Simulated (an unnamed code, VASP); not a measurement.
# One calculation of AgCl, two programs

```
Ag Cl
1.0
     1.78756   -5.52853   -0.05529
     1.95426    5.58466    0.11141
     0.05886    0.05886    3.92404
Ag Cl
2 2
Direct
  0.39656 0.60344 0.75000
  0.60344 0.39656 0.25000
  0.86545 0.13455 0.25000
  0.13455 0.86545 0.75000
```

Change from the starting cell: equal xy, yz and zx shear strains of +3 %.

Alike in both runs: task single point; functional PBE; k mesh 9 × 9 × 8; occupations fermi-dirac, width 0.03 eV; no spin polarisation.

|  | VASP | unnamed code |
| --- | --- | --- |
| version | VASP 6.6.1 | unnamed code |
| potentials or method | VASP PAW PBE potentials, release 64 (Ag, Cl), cutoff 520 eV | all-electron LAPW, scalar-relativistic |

```tsv
	VASP	unnamed code	unnamed code less VASP
pressure (GPa)	1.7	1.8	+0.15
traceless stress, the component that is largest in VASP (GPa)	-0.50	-0.50	+0.002
rms of the force components (eV/Å)	0.019	0.019	0.0000
```

Atom by atom the forces differ by 0.002 eV/Å (rms over components). The unnamed code ran all-electron here, and VASP with PAW potentials.

Run times:

|  | VASP | unnamed code |
| --- | --- | --- |
| wall time | not given | 72 s |
| run on | 1 core | 1 thread |
| processor | Intel Xeon 8259CL | AMD EPYC 9B45 (Zen 5) |
| launch command | `mpirun -np 1 vasp_std > vasp.out` | `dft run input.yaml --threads 1 --pin off --max-ram 6144MiB --backend cpu --events-out ev --progress --plain --runs-dir out` |

Each time is that of a single run on a host shared with other jobs, which can slow it. A time includes anything else that the run computed. The unnamed code was a development build.
